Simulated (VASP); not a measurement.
# PtSe2 in VASP: single point with LDA

Aim: the single point of PtSe2 with LDA.

All numbers are computed with VASP 6.6.1; they aren't measurements. Logs are shortened: lines on timing, memory, paths and dates and some standing lists are left out, and cuts for length are marked.

### 1 The cell of the first run

The cell holds a sheet with vacuum, 3 atoms: a = 3.673 Å, b = 3.673 Å, c = 29.040 Å, α = 90.00°, β = 90.00°, γ = 120.00°.

### 2 Single point, LDA

INCAR

```
SYSTEM = PtSe2
PREC = Accurate
ENCUT = 400
EDIFF = 1E-6
ISMEAR = 0
SIGMA = 0.03
LREAL = .False.
LASPH = .True.
NELM = 120
ALGO = Normal
ISIF = 2
LWAVE = .False.
LCHARG = .False.
LDIPOL = .True.
IDIPOL = 3
DIPOL = 0.5 0.5 0.286
NBANDS = 18
GGA_COMPAT = .False.
NELMDL = -8
```

KPOINTS

```
regular mesh
0
Gamma
  12 12 1
  0 0 0
```

POSCAR

```
PtSe2
1.0
    3.6727512104      0.0000000000      0.0000000000
   -1.8363756052      3.1806958500      0.0000000000
    0.0000000000      0.0000000000     29.0400000030
Se Pt
2 1
Direct
    0.3333333333      0.6666666667      0.2417022244
    0.6666666667      0.3333333333      0.3306118251
    0.0000000000      0.0000000000      0.2861570248
```

Potentials or basis: VASP PAW LDA potentials, release 64 (Se, Pt).

Command:

```
$ cat potpaw_LDA.64/Se/POTCAR potpaw_LDA.64/Pt/POTCAR > POTCAR
$ mpirun -np 1 vasp_std > vasp.out
```

OUTCAR:

```text
SYSTEM = PtSe2
   PREC = Accurate
   ENCUT = 400
   EDIFF = 1E-6
   ISMEAR = 0
   LREAL = .False.
   LASPH = .True.
   NELM = 120
   ISIF = 2
   NELMDL = -8

 ion  position               nearest neighbor table
   1  0.333  0.667  0.242-   3 2.48   3 2.48   3 2.48
   2  0.667  0.333  0.331-   3 2.48   3 2.48   3 2.48
   3  0.000  0.000  0.286-   2 2.48   2 2.48   2 2.48   1 2.48   1 2.48   1 2.48

  LATTYP: Found a hexagonal cell.
 ALAT       =     3.6727512104
 C/A-ratio  =     7.9068791594

  Lattice vectors:

 A1 = (   3.6727512104,   0.0000000000,   0.0000000000)
 A2 = (  -1.8363756052,   3.1806958500,   0.0000000000)
 A3 = (   0.0000000000,   0.0000000000,  29.0400000030)

Analysis of symmetry for initial positions (statically):
=====================================================================
 Subroutine PRICEL returns:
 Original cell was already a primitive cell.

 Routine SETGRP: Setting up the symmetry group for a
 hexagonal supercell.

 Subroutine GETGRP returns: Found 12 space group operations
 (whereof  6 operations were pure point group operations)
 out of a pool of 24 trial point group operations.

The static configuration has the point symmetry C_3v.
 The point group associated with its full space group is D_3d.

Analysis of symmetry for dynamics (positions and initial velocities):
=====================================================================
 Subroutine PRICEL returns:
 Original cell was already a primitive cell.

 Routine SETGRP: Setting up the symmetry group for a
 hexagonal supercell.

 Subroutine GETGRP returns: Found 12 space group operations
 (whereof  6 operations were pure point group operations)
 out of a pool of 24 trial point group operations.

The dynamic configuration has the point symmetry C_3v.
 The point group associated with its full space group is D_3d.

 Subroutine INISYM returns: Found 12 space group operations
 (whereof  6 operations are pure point group operations),
 and found     1 'primitive' translations

----------------------------------------------------------------------------------------

                                     Primitive cell

  volume of cell :     339.2425

  direct lattice vectors                    reciprocal lattice vectors
     3.672751210  0.000000000  0.000000000     0.272275453  0.157198306  0.000000000
    -1.836375605  3.180695850  0.000000000     0.000000000  0.314396612  0.000000000
     0.000000000  0.000000000 29.040000003     0.000000000  0.000000000  0.034435262

  length of vectors
[... 87 lines left out ...]
   TEBEG  =    0.0;   TEEND  =   0.0 temperature during run
   PSTRESS=    0.0 pullay stress
   NELECT =      22.0000    total number of electrons
   NUPDOWN=      -1.0000    fix difference up-down
   EMIN   =  10.00;   EMAX   =-10.00  energy-range for DOS
   EFERMI =   0.00;   METHOD = LEGACY
   ISMEAR =     0;   SIGMA  =   0.03  broadening in eV -4-tet -1-fermi 0-gaus
   EFERMI_NEDOS =   21; number of points for ismear=-14 and -15
   IALGO  =     38    algorithm
   IMIX   =      4    mixing-type and parameters
     AMIX     =   0.40;   BMIX     =  1.00
     AMIX_MAG =   1.60;   BMIX_MAG =  1.00
  volume/ion in A,a.u.               =     113.08       763.11
  Fermi-wavevector in a.u.,A,eV,Ry     =   0.657727  1.242924  5.885945  0.432605
  Thomas-Fermi vector in A             =   1.729325
   LORBIT       =      0    0 simple, 1 ext, 2 COOP (PROOUT), +10 PAW based schemes
   GGA     = CA    functional components
   LHFCALC =     F    Hartree Fock is set to
   AEXX    =    0.0000 exact exchange contribution
   IVDW    =     0    specifies the selected vdW correction
   LEPSILON=     F    determine dielectric tensor
   LRPA    =     F    only Hartree local field effects (RPA)
 non-spin polarized calculation
 Gauss-broadening in eV      SIGMA  =   0.03
  energy-cutoff  :      400.00
  volume of cell :      339.24
 maximum number of plane-waves:      6246
 NGX is ok and might be reduce to    24

 dipolmoment           0.000000      0.000000     -0.000002 electrons x Angstroem

 number of electron      21.9999996 magnetization

 dipolmoment           0.000000      0.000000      0.000004 electrons x Angstroem

 Free energy of the ion-electron system (eV)
  ---------------------------------------------------
  ext. energy  EPLUGINS =         0.00000000
  ---------------------------------------------------
  free energy    TOTEN  =       -16.81008459 eV

  energy without entropy =      -16.81008459  energy(sigma->0) =      -16.81008459

 E-fermi :  -3.7015     XC(G=0):  -2.4100

 val. band max:       -3.8712327353   @ k =   0.0833   0.0000   0.0000
 cond. band min:      -2.4962921860   @ k =   0.2500   0.0000   0.0000
 fundamental gap:      1.3749405493
 Fermi energy:        -3.7015060702

 k-point     1 :       0.0000    0.0000    0.0000
  band No.  band energies     occupation
      1     -18.2222      2.00000
      2     -16.2358      2.00000
      3      -9.3004      2.00000
      4      -9.3004      2.00000
      5      -9.2159      2.00000
      6      -6.9240      2.00000
[... 376 lines left out ...]
      5      -9.0693      2.00000
      6      -7.4882      2.00000
[... 10 lines left out ...]
     17       4.8877      0.00000
     18       5.1575      0.00000

------------------------ aborting loop because EDIFF is reached ----------------------------------------

 vacuum level on the upper side and lower side of the slab       (xc-potential included)        -0.007        -0.007

  FORCE on cell =-STRESS in cart. coord.  units (eV):
  Direction    XX          YY          ZZ          XY          YZ          ZX
  --------------------------------------------------------------------------------------
  -------------------------------------------------------------------------------------
  Total        0.1579562      0.1579562      0.1106364      0.0000000      0.0000000     -0.0000000
  in kB        0.7459969      0.7459969      0.5225143      0.0000000      0.0000000     -0.0000000
  external PRESSURE =       0.6715027 kB  Pullay stress =       0.0000000 kB

 VOLUME and BASIS-vectors are now :
 -----------------------------------------------------------------------------
  energy-cutoff  :      400.00
  volume of cell :      339.24
      direct lattice vectors                 reciprocal lattice vectors
     3.672751210  0.000000000  0.000000000     0.272275453  0.157198306  0.000000000
    -1.836375605  3.180695850  0.000000000     0.000000000  0.314396612  0.000000000
     0.000000000  0.000000000 29.040000003     0.000000000  0.000000000  0.034435262

 POSITION                                       TOTAL-FORCE (eV/Angst)
 -----------------------------------------------------------------------------------
     -0.00000      2.12046      7.01903         0.000000      0.000000     -0.053190
      1.83638      1.06023      9.60097        -0.000000     -0.000000      0.053190
      0.00000      0.00000      8.31000         0.000000      0.000000     -0.000000
 -----------------------------------------------------------------------------------
    total drift:                                0.000000     -0.000000     -0.000028

  FREE ENERGIE OF THE ION-ELECTRON SYSTEM (eV)
  ---------------------------------------------------
  free  energy   TOTEN  =       -16.8100845871 eV

  energy  without entropy=      -16.8100845871  energy(sigma->0) =      -16.81008459

 vacuum level on the upper side and lower side of the slab         2.037         2.037
```

OSZICAR:

```text
N       E                     dE             d eps       ncg     rms          rms(c)
DAV:   1     0.161845142028E+03    0.16185E+03   -0.60460E+03   684   0.701E+02
DAV:   2     0.978955616589E+00   -0.16087E+03   -0.14947E+03  1100   0.144E+02
DAV:   3    -0.174418370129E+02   -0.18421E+02   -0.18208E+02   870   0.625E+01
[... 17 lines left out ...]
DAV:  21    -0.168100745810E+02   -0.28806E-05   -0.12231E-07   806   0.204E-03    0.479E-03
DAV:  22    -0.168100793170E+02   -0.47360E-05   -0.22068E-07   630   0.287E-03    0.315E-03
DAV:  23    -0.168100825202E+02   -0.32032E-05   -0.87816E-08   722   0.988E-04    0.187E-03
DAV:  24    -0.168100838490E+02   -0.13288E-05   -0.45370E-08   700   0.906E-04    0.143E-03
DAV:  25    -0.168100845871E+02   -0.73811E-06   -0.31167E-08   734   0.714E-04
   1 F= -.16810085E+02 E0= -.16810085E+02  d E =-.935731E-17
```

stdout:

```text
POSCAR found type information on POSCAR SePt
 POSCAR found :  2 types and       3 ions
 scaLAPACK will be used
 LDA part: xc-table for (Slater(with rela. corr.)+CA(PZ))
 , standard interpolation
 POSCAR, INCAR and KPOINTS ok, starting setup
 FFT: planning ... GRIDC
 FFT: planning ... GRID_SOFT
 FFT: planning ... GRID
 WAVECAR not read
 entering main loop
```

Run time: 1.7 min. Hardware: 1 thread of Intel Xeon (Emerald Rapids), shared host; peak memory 0.29 GiB.

What came out:

```
Free energy            : -16.8101 eV
Largest force          : 0.053 eV/Å
Band gap on the k mesh : 1.37 eV (least direct gap 1.63 eV)
```

Forces in eV/Å, atoms in the order of the input:
```
Se   0.000  0.000 -0.053
Se   0.000  0.000  0.053
Pt   0.000  0.000  0.000
```

Caveat: spin-orbit coupling is left out, which moves the levels of the heavy elements.
